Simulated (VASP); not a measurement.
# AlN (P6_3mc) in VASP: single point with LDA

Aim: the single point of AlN with LDA.

Everything below comes from runs of VASP 6.6.1. Logs are shortened: lines on timing, memory, paths and dates and some standing lists are left out, and cuts for length are marked.

## (1) The cell of the first run

It takes space group P6_3mc (No. 186, hexagonal). The conventional cell has a = 3.107 Å, b = 3.107 Å, c = 4.978 Å, α = 90.00°, β = 90.00°, γ = 120.00°. Within 2.5 Å of Al (site symmetry 3m) lie 4 N at 1.89 to 1.90 Å. N (site symmetry 3m) has 4 Al at 1.89 to 1.90 Å within 2.5 Å.

## (2) Single point, LDA

POSCAR

```
AlN
1.0
    3.1066201343      0.0000000000      0.0000000000
   -1.5533100672      2.6904119562      0.0000000000
    0.0000000000      0.0000000000      4.9784646359
Al N
2 2
Direct
    0.3333333333      0.6666666667     -0.0008016707
    0.6666666667      0.3333333333      0.4991983293
    0.3333333333      0.6666666667      0.3808016707
    0.6666666667      0.3333333333      0.8808016707
```

INCAR.step1

```
SYSTEM = AlN
  PREC = Accurate
  ENCUT = 520
  EDIFF = 1E-6
  ISMEAR = 0
  SIGMA = 0.01
  LREAL = .False.
  LASPH = .True.
  NELM = 120
  ALGO = Normal
  ISIF = 2
  LWAVE = .False.
  LCHARG = .True.
  NBANDS = 16
  GGA_COMPAT = .False.
  NEDOS = 2001
  LORBIT = 11
```

KPOINTS.step1

```
regular mesh
0
Gamma
  7 7 4
  0 0 0
```

INCAR.step2

```
SYSTEM = AlN
  PREC = Accurate
  ENCUT = 520
  EDIFF = 1E-6
  ISMEAR = -5
  SIGMA = 0.01
  LREAL = .False.
  LASPH = .True.
  NELM = 120
  ALGO = Normal
  ISIF = 2
  LWAVE = .False.
  LCHARG = .False.
  LORBIT = 11
  NEDOS = 1001
  ICHARG = 11
  GGA_COMPAT = .False.
```

KPOINTS.step2

```
regular mesh
0
Gamma
  11 11 6
  0 0 0
```

Potentials or basis: VASP PAW LDA potentials, release 64 (Al, N).

Command:

```
cat potpaw_LDA.64/Al/POTCAR potpaw_LDA.64/N/POTCAR > POTCAR
cp INCAR.step1 INCAR
cp KPOINTS.step1 KPOINTS
mpirun -np 1 vasp_std > vasp.out
cp INCAR.step2 INCAR
cp KPOINTS.step2 KPOINTS
mpirun -np 1 vasp_std > vasp.out
```

OUTCAR:

```text
SYSTEM = AlN
   PREC = Accurate
   ENCUT = 520
   EDIFF = 1E-6
   ISMEAR = -5
   LREAL = .False.
   LASPH = .True.
   NELM = 120
   ISIF = 2
   LORBIT = 11
   ICHARG = 11

 ion  position               nearest neighbor table
   1  0.333  0.667  0.999-   4 1.89   4 1.89   4 1.89   3 1.90   2 3.07   2 3.07   2 3.07   2 3.07
                             2 3.07   2 3.07
   2  0.667  0.333  0.499-   3 1.89   3 1.89   3 1.89   4 1.90   1 3.07   1 3.07   1 3.07   1 3.07
                             1 3.07   1 3.07
   3  0.333  0.667  0.381-   2 1.89   2 1.89   2 1.89   1 1.90
   4  0.667  0.333  0.881-   1 1.89   1 1.89   1 1.89   2 1.90

  LATTYP: Found a hexagonal cell.
 ALAT       =     3.1066201343
 C/A-ratio  =     1.6025340791

  Lattice vectors:

 A1 = (   3.1066201343,   0.0000000000,   0.0000000000)
 A2 = (  -1.5533100672,   2.6904119562,   0.0000000000)
 A3 = (   0.0000000000,   0.0000000000,   4.9784646359)

Analysis of symmetry for initial positions (statically):
=====================================================================
 Subroutine PRICEL returns:
 Original cell was already a primitive cell.

 Routine SETGRP: Setting up the symmetry group for a
 hexagonal supercell.

 Subroutine GETGRP returns: Found 12 space group operations
 (whereof  6 operations were pure point group operations)
 out of a pool of 24 trial point group operations.

The static configuration has the point symmetry C_3v.
 The point group associated with its full space group is C_6v.

Analysis of symmetry for dynamics (positions and initial velocities):
=====================================================================
 Subroutine PRICEL returns:
 Original cell was already a primitive cell.

 Routine SETGRP: Setting up the symmetry group for a
 hexagonal supercell.

 Subroutine GETGRP returns: Found 12 space group operations
 (whereof  6 operations were pure point group operations)
 out of a pool of 24 trial point group operations.

The dynamic configuration has the point symmetry C_3v.
 The point group associated with its full space group is C_6v.

 Subroutine INISYM returns: Found 12 space group operations
 (whereof  6 operations are pure point group operations),
 and found     1 'primitive' translations

----------------------------------------------------------------------------------------

                                     Primitive cell

  volume of cell :      41.6104

  direct lattice vectors                    reciprocal lattice vectors
     3.106620134  0.000000000  0.000000000     0.321893233  0.185845145  0.000000000
    -1.553310067  2.690411956  0.000000000     0.000000000  0.371690290  0.000000000
     0.000000000  0.000000000  4.978464636     0.000000000  0.000000000  0.200865141

  length of vectors
     3.106620134  3.106620134  4.978464636     0.371690290  0.371690290  0.200865141

  position of ions in fractional coordinates (direct lattice)
     0.333333333  0.666666667  0.999198329
     0.666666667  0.333333333  0.499198329
     0.333333333  0.666666667  0.380801671
     0.666666667  0.333333333  0.880801671

  ion indices of the primitive-cell ions
   primitive index   ion index
                 1           1
                 2           2
                 3           3
                 4           4

----------------------------------------------------------------------------------------

 KPOINTS: regular mesh

Automatic generation of k-mesh.
 Grid dimensions read from file:
 generate k-points for:   11   11    6

 Generating k-lattice:

  Cartesian coordinates                     Fractional coordinates (reciprocal lattice)
     0.029263021  0.016895013  0.000000000     0.090909091  0.000000000  0.000000000
     0.000000000  0.033790026  0.000000000     0.000000000  0.090909091  0.000000000
     0.000000000  0.000000000  0.033477523     0.000000000  0.000000000  0.166666667

  Length of vectors
     0.033790026  0.033790026  0.033477523

  Shift w.r.t. Gamma in fractional coordinates (k-lattice)
     0.000000000  0.000000000  0.000000000

 TETIRR: Found    759 inequivalent tetrahedra from     4356

 Subroutine IBZKPT returns following result:
 ===========================================

 Found     64 irreducible k-points:

 Following reciprocal coordinates:
            Coordinates               Weight
  0.000000  0.000000  0.000000      1.000000
  0.090909  0.000000  0.000000      6.000000
  0.181818  0.000000  0.000000      6.000000
  0.272727  0.000000  0.000000      6.000000
  0.363636  0.000000  0.000000      6.000000
  0.454545  0.000000  0.000000      6.000000
[... 16 lines left out ...]
  0.090909  0.090909  0.166667     12.000000
  0.181818  0.090909  0.166667     24.000000
 [... further k-points ...]
   k-points           NKPTS =     64   k-points in BZ     NKDIM =     64   number of bands    NBANDS=     12
   number of dos      NEDOS =   1001   number of ions     NIONS =      4
   total plane-waves  NPLWV =  23040
   dimension x,y,z NGX =    24 NGY =   24 NGZ =   40
   dimension x,y,z NGXF=    48 NGYF=   48 NGZF=   80
   ions per type =               2   2
   NGX,Y,Z   is equivalent  to a cutoff of  12.84, 12.84, 13.36 a.u.
   NGXF,Y,Z  is equivalent  to a cutoff of  25.69, 25.69, 26.71 a.u.
 SYSTEM =  AlN
   PREC   = accura    normal or accurate (medium, high low for compatibility)
   ISTART =      0    job   : 0-new  1-cont  2-samecut
   ICHARG =     11    charge: 1-file 2-atom 10-const
   ISPIN  =      1    spin polarized calculation?
   LNONCOLLINEAR =      F non collinear calculations
   LSORBIT =      F    spin-orbit coupling
   LASPH  =      T    aspherical Exc in radial PAW
   ENCUT  =  520.0 eV  38.22 Ry    6.18 a.u.   5.78  5.78  9.26*2*pi/ulx,y,z
   NELM   =    120;   NELMIN=  2; NELMDL=  0     # of ELM steps
   EDIFF  = 0.1E-05   stopping-criterion for ELM
   LREAL  =      F    real-space projection
   EDIFFG = 0.1E-04   stopping-criterion for IOM
   NSW    =      0    number of steps for IOM
   IBRION =     -1    ionic relax: 0-MD 1-quasi-New 2-CG
   NFREE  =      0    steps in history (QN), initial steepest desc. (CG)
   ISIF   =      2    stress and relaxation
   ISYM   =      2    0-nonsym 1-usesym 2-fastsym
   POTIM  = 0.5000    time-step for ionic-motion
   TEBEG  =    0.0;   TEEND  =   0.0 temperature during run
   PSTRESS=    0.0 pullay stress
   NELECT =      16.0000    total number of electrons
   NUPDOWN=      -1.0000    fix difference up-down
   EMIN   =  10.00;   EMAX   =-10.00  energy-range for DOS
   EFERMI =   0.00;   METHOD = LEGACY
   ISMEAR =    -5;   SIGMA  =   0.01  broadening in eV -4-tet -1-fermi 0-gaus
   EFERMI_NEDOS =   21; number of points for ismear=-14 and -15
   IALGO  =     38    algorithm
   IMIX   =      4    mixing-type and parameters
     AMIX     =   0.40;   BMIX     =  1.00
     AMIX_MAG =   1.60;   BMIX_MAG =  1.00
  volume/ion in A,a.u.               =      10.40        70.20
  Fermi-wavevector in a.u.,A,eV,Ry     =   1.190458  2.249639 19.282040  1.417190
  Thomas-Fermi vector in A             =   2.326542
   LORBIT       =     11    0 simple, 1 ext, 2 COOP (PROOUT), +10 PAW based schemes
   GGA     = CA    functional components
   LHFCALC =     F    Hartree Fock is set to
   AEXX    =    0.0000 exact exchange contribution
   IVDW    =     0    specifies the selected vdW correction
   LEPSILON=     F    determine dielectric tensor
   LRPA    =     F    only Hartree local field effects (RPA)
 non-spin polarized calculation
 Fermi weights with tetrahedron method with Bloechl corrections
  energy-cutoff  :      520.00
  volume of cell :       41.61
 maximum number of plane-waves:      1132
 NGX is ok and might be reduce to    24

 number of electron      15.9999999 magnetization

 Free energy of the ion-electron system (eV)
  ---------------------------------------------------
  ext. energy  EPLUGINS =         0.00000000
  ---------------------------------------------------
  free energy    TOTEN  =       -32.83521008 eV

  energy without entropy =      -32.83521008  energy(sigma->0) =      -32.83521008

 E-fermi :   5.9250     XC(G=0): -11.2618

 val. band max:        5.9225852749   @ k =   0.0000   0.0000   0.0000
 cond. band min:      10.1889234910   @ k =   0.0000   0.0000   0.0000
 fundamental gap:      4.2663382161
 Fermi energy:         5.9250316235

 k-point     1 :       0.0000    0.0000    0.0000
  band No.  band energies     occupation
      1      -9.1258      2.00000
      2      -6.8970      2.00000
      3      -0.1415      2.00000
      4       5.0594      2.00000
      5       5.0594      2.00000
      6       5.7130      2.00000
      7       5.7130      2.00000
      8       5.9226      2.00000
      9      10.1889      0.00000
     10      12.5117      0.00000
     11      16.4306      0.00000
     12      16.9084      0.00000

 k-point     2 :       0.0909    0.0000    0.0000
  band No.  band energies     occupation
      1      -9.0177      2.00000
      2      -6.8347      2.00000
      3      -0.0152      2.00000
      4       4.5668      2.00000
      5       4.9195      2.00000
      6       5.2366      2.00000
      7       5.6968      2.00000
      8       5.8763      2.00000
      9      10.6636      0.00000
     10      12.9390      0.00000
     11      15.9854      0.00000
     12      16.2252      0.00000
[... 301 lines left out ...]
 k-point    23 :       0.0909    0.0909    0.1667
  band No.  band energies     occupation
      1      -8.7021      2.00000
      2      -6.9182      2.00000
      3       0.5566      2.00000
      4       4.0002      2.00000
      5       4.0626      2.00000
      6       4.8364      2.00000
      7       5.4816      2.00000
      8       5.6170      2.00000
      9      11.5821      0.00000
     10      13.6412      0.00000
     11      14.9577      0.00000
     12      15.4594      0.00000

 k-point    24 :       0.1818    0.0909    0.1667
  band No.  band energies     occupation
      1      -8.3095      2.00000
      2      -6.6983      2.00000
      3       0.9104      2.00000
      4       2.8804      2.00000
      5       3.2791      2.00000
      6       4.4008      2.00000
      7       5.2331      2.00000
      8       5.4991      2.00000
      9      12.1431      0.00000
     10      13.7194      0.00000
     11      14.2271      0.00000
     12      15.2652      0.00000

 [... further k-points ...]

------------------------ aborting loop because EDIFF is reached ----------------------------------------

  FORCE on cell =-STRESS in cart. coord.  units (eV):
  Direction    XX          YY          ZZ          XY          YZ          ZX
  --------------------------------------------------------------------------------------
  -------------------------------------------------------------------------------------
  Total       -0.8301856     -0.8301856     -0.8380225      0.0000000     -0.0000000      0.0000000
  in kB      -31.9656396    -31.9656396    -32.2673956      0.0000000     -0.0000000      0.0000000
  external PRESSURE =     -32.0662249 kB  Pullay stress =       0.0000000 kB

 VOLUME and BASIS-vectors are now :
 -----------------------------------------------------------------------------
  energy-cutoff  :      520.00
  volume of cell :       41.61
      direct lattice vectors                 reciprocal lattice vectors
     3.106620134  0.000000000  0.000000000     0.321893233  0.185845145  0.000000000
    -1.553310067  2.690411956  0.000000000     0.000000000  0.371690290  0.000000000
     0.000000000  0.000000000  4.978464636     0.000000000  0.000000000  0.200865141

 POSITION                                       TOTAL-FORCE (eV/Angst)
 -----------------------------------------------------------------------------------
     -0.00000      1.79361      4.97447         0.000000      0.000000     -0.001314
      1.55331      0.89680      2.48524         0.000000     -0.000000     -0.001314
     -0.00000      1.79361      1.89581        -0.000000      0.000000      0.001314
      1.55331      0.89680      4.38504         0.000000     -0.000000      0.001314
 -----------------------------------------------------------------------------------
    total drift:                               -0.000000      0.000000     -0.000744

  FREE ENERGIE OF THE ION-ELECTRON SYSTEM (eV)
  ---------------------------------------------------
  free  energy   TOTEN  =       -32.8352100802 eV

  energy  without entropy=      -32.8352100802  energy(sigma->0) =      -32.83521008

 total charge

# of ion       s       p       d       tot
------------------------------------------
    1        0.376   0.453   0.000   0.829
    2        0.376   0.453   0.000   0.829
    3        1.210   2.613   0.000   3.823
    4        1.210   2.613   0.000   3.823
--------------------------------------------------
tot          3.171   6.132   0.000   9.303
```

Wall time 17 s (1 thread of Intel Xeon (Emerald Rapids), shared host); peak memory 0.15 GiB.

Results:

```yaml
Valence_electrons_inside_the_program's_atomic_spheres: Al 0.83; N 3.82
```

Levels at points of the mesh, in eV from the valence-band top:
```tsv
k point	band 4	band 5	band 6	band 7	band 8	band 9	band 10	band 11	band 12
(0.00, 0.00, 0.00)	-0.86	-0.86	-0.21	-0.21	0.00	4.27	6.59	10.51	10.99
(0.00, 0.00, 0.50)	-3.34	-0.55	-0.55	-0.55	-0.55	6.46	6.46	10.17	10.17
```
